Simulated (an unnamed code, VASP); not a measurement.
Two plane-wave programs on MgF2

Contents of INCAR:

```
PREC = Accurate
ENCUT = 600
EDIFF = 1E-6
ISMEAR = -1
SIGMA = 0.02
LREAL = F
LASPH = T
NELM = 120
ALGO = Normal
ISIF = 2
LWAVE = F
LCHARG = T
GGA = PE
LELF = T
LVHAR = T
NBANDS = 25
GGA_COMPAT = F
```

File KPOINTS:

```
regular mesh
0
Gamma
  6 6 8
```

The input POSCAR:

```
MgF2
1.0
    4.6220159946      0.0000000000      0.0000000000
    0.0000000000      4.6220159946      0.0000000000
    0.0000000000      0.0000000000      3.0461117595
Mg F
2 4
Direct
    0.0000000000      0.0000000000      0.0000000000
    0.5000000000      0.5000000000      0.5000000000
    0.3029505751      0.3029505751      0.0000000000
    0.1970494249      0.8029505751      0.5000000000
    0.8029505751      0.1970494249      0.5000000000
    0.6970494249      0.6970494249      0.0000000000
```

Input for the unnamed code:

```yaml
crystal:
  lattice:
    - [4.6220159946, 0.0, 0.0]
    - [0.0, 4.6220159946, 0.0]
    - [0.0, 0.0, 3.0461117595]
  atoms:
    - { symbol: Mg, position: [0.0, 0.0, 0.0] }
    - { symbol: Mg, position: [0.5, 0.5, 0.5] }
    - { symbol: F, position: [0.3029505751, 0.3029505751, 0.0] }
    - { symbol: F, position: [0.1970494249, 0.8029505751, 0.5] }
    - { symbol: F, position: [0.8029505751, 0.1970494249, 0.5] }
    - { symbol: F, position: [0.6970494249, 0.6970494249, 0.0] }
kpoints:
  mp_grid: { grid: [6, 6, 8] }
  band_path:
    path:
      - [0.0, 0.0, 0.0]
      - [0.0, 0.5, 0.0]
      - [0.5, 0.5, 0.0]
      - [0.0, 0.0, 0.5]
      - [0.0, 0.5, 0.5]
      - [0.5, 0.5, 0.5]
    npoints: 1
hamiltonian:
  xc: pbe
scf:
  occupations: { method: fermi_dirac, width: 0.02 }
  n_extra_bands: 5
output:
  forces: true
  stress: true
  eigenvalues: true
```

Alike in both runs: task single point; functional PBE; k mesh 6 × 6 × 8; occupations fermi-dirac, width 0.02 eV; no spin polarisation.

```csv
,VASP,unnamed code
version,VASP 6.6.1,unnamed code
potentials or method,"VASP PAW PBE potentials, release 64 (Mg, F)","plane waves, PAW"
plane-wave cutoff (eV),600,420
valence electrons in the cell,32,48
```

|  | VASP | unnamed code | unnamed code less VASP |
| --- | --- | --- | --- |
| gap on the k mesh at the Fermi level (eV) | 7.12 | 7.16 | +0.038 |
| pressure (GPa) | 3.9 | 4.9 | +1.07 |
| traceless stress, the component that is largest in VASP (GPa) | 0.28 | 0.34 | +0.060 |
| rms of the force components (eV/Å) | 0.012 | 0.013 | +0.0007 |

Atom by atom the forces differ by 0.001 eV/Å (rms over components). The functional is the same, so the differences come from potentials, cutoffs and numerics. VASP's potentials hold 32 valence electrons a cell and the unnamed code's 48, so a difference there can come from the potentials and not from the codes.

Time and hardware:

- unnamed code: 2 s of wall time on 2 threads of an AMD EPYC 7R13 (Zen 3), started by `dft run input.yaml --threads 2 --pin off --max-ram 29491MiB --backend cpu --events-out ev --progress --plain --runs-dir out`.

Each time is that of a single run on a shared host, so it is rough. A time includes anything else that the run computed. The unnamed code was a development build.
